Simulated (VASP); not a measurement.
## P: single point with r2SCAN

P:

```
P
1.0
     4.70623   -4.18311    0.00397
     4.70623    4.18311    0.00397
    -0.01865    0.00000    5.55709
P
8
Direct
  0.84455 0.84455 0.24978
  0.15545 0.15545 0.75022
  0.71471 0.71471 0.57254
  0.28529 0.28529 0.42746
  0.52011 0.77540 0.25076
  0.22460 0.47989 0.74924
  0.47989 0.22460 0.74924
  0.77540 0.52011 0.25076
```

This cell differs from its parent crystal: strain -0.025 along x and y, +0.000 along z.

| Item | Value |
| --- | --- |
| Program | VASP 6.6.1 |
| Task | single point |
| Functional | r2SCAN |
| Potentials or basis | VASP PAW PBE potentials, release 64 (P) |
| Cutoff | 520 eV |
| k mesh | 4 × 4 × 4 |
| Occupations | gaussian, width 0.05 eV |
| Spin | no spin polarisation |
| Dipole correction | no |
| Further INCAR settings | ALGO = Normal; EDIFF = 1e-06; NBANDS = 30 |

The pressure is 2.2 GPa, the largest force is 1.056 eV/Å and the band gap on the k mesh is 3.34 eV (least direct gap 3.73 eV).

Forces in eV/Å, atoms in the order of the input:
```
P    1.055  0.000 -0.042
P   -1.055  0.000  0.042
P    0.010  0.000  0.098
P   -0.010  0.000 -0.098
P   -0.526  0.902 -0.052
P    0.526  0.902  0.052
P    0.526 -0.902  0.052
P   -0.526 -0.902 -0.052
```

Stress tensor (GPa, compression positive):
```
 3.15  0.00 -0.01
 0.00  3.15  0.00
-0.01  0.00  0.36
```

Levels at points of the mesh, in eV from the valence-band top:
```csv
k point,band 16,band 17,band 18,band 19,band 20,band 21,band 22,band 23,band 24,band 25
"(0.00, 0.00, 0.00)",-0.62,-0.60,-0.56,-0.50,-0.41,3.34,3.86,4.09,4.14,5.14
"(0.50, 0.00, 0.00)",-0.87,-0.63,-0.51,-0.37,-0.33,3.90,4.06,4.33,4.37,5.06
"(0.50, 0.50, 0.00)",-0.97,-0.72,-0.65,-0.28,-0.23,3.76,4.06,4.12,4.17,4.22
"(0.00, 0.00, 0.50)",-1.20,-0.95,-0.92,-0.38,-0.26,4.28,4.62,4.64,4.71,5.29
"(0.50, 0.00, 0.50)",-0.93,-0.76,-0.33,-0.24,0.00,3.73,3.95,4.57,4.64,5.03
"(0.50, 0.50, 0.50)",-0.98,-0.60,-0.59,-0.52,-0.52,3.99,4.15,4.16,4.44,4.55
```

Wall time 5.2 min on 1 thread of AMD EPYC 9R45 96-Core Processor (Zen 5), on a shared host, peak memory 0.35 GiB.

Caveat: the cell differs from its parent crystal (strain -0.025 along x and y, +0.000 along z); the PAW data sets were made with another functional, which shifts forces and pressure a little. A k mesh can miss the band edges.
